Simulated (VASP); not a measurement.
Wanted: the native input for a VASP 6.6.1 run.

| Quantity | Value |
| --- | --- |
| Task | single point |
| Functional | PBE |
| Potentials or basis | VASP PAW PBE potentials, release 64 (Ga_d, Sb) |
| Cutoff | 500 eV |
| k mesh | 6 × 6 × 6 |
| Occupations | gaussian, width 0.1 eV |
| Spin | no spin polarisation |
| Dipole correction | no |
| Further INCAR settings | ALGO = Normal; EDIFF = 1e-06; NBANDS = 16 |

The structure of GaSb lies in POSCAR:

```
GaSb
1.0
    0.0000000000      3.1815159447      3.1815159447
    3.1815159447      0.0000000000      3.1815159447
    3.1815159447      3.1815159447      0.0000000000
Ga Sb
1 1
Direct
    0.2500000000      0.2500000000      0.2500000000
    0.0000000000      0.0000000000      0.0000000000
```

This cell differs from its parent crystal: Bi replaced by Sb, lengths x 0.980, strained.

These files were run (other wordings do the same):

INCAR

```
SYSTEM = GaSb
PREC = Accurate
ENCUT = 500
EDIFF = 1E-6
ISMEAR = 0
SIGMA = 0.1
LREAL = .False.
LASPH = .True.
NELM = 120
ALGO = Normal
ISIF = 2
LWAVE = .False.
LCHARG = .False.
GGA = PE
NBANDS = 16
GGA_COMPAT = .False.
```

KPOINTS

```
regular mesh
0
Gamma
  6 6 6
  0 0 0
```

Potentials or basis: VASP PAW PBE potentials, release 64 (Ga_d, Sb).

Command:

```console
$ cat potpaw_PBE.64/Ga_d/POTCAR potpaw_PBE.64/Sb/POTCAR > POTCAR
$ mpirun -np 1 vasp_std > vasp.out
```

It gave:

* Pressure: -2.6 GPa
* Band gap on the k mesh: zero (filled and empty bands touch)

Caveat: the cell differs from its parent crystal (Bi replaced by Sb, lengths x 0.980, strained); spin-orbit coupling is left out, which moves the levels of the heavy elements.

It took 19 s on 1 thread of Intel(R) Xeon(R) Platinum 8375C CPU @ 2.90GHz (Ice Lake), on a shared host, peak memory 0.21 GiB.
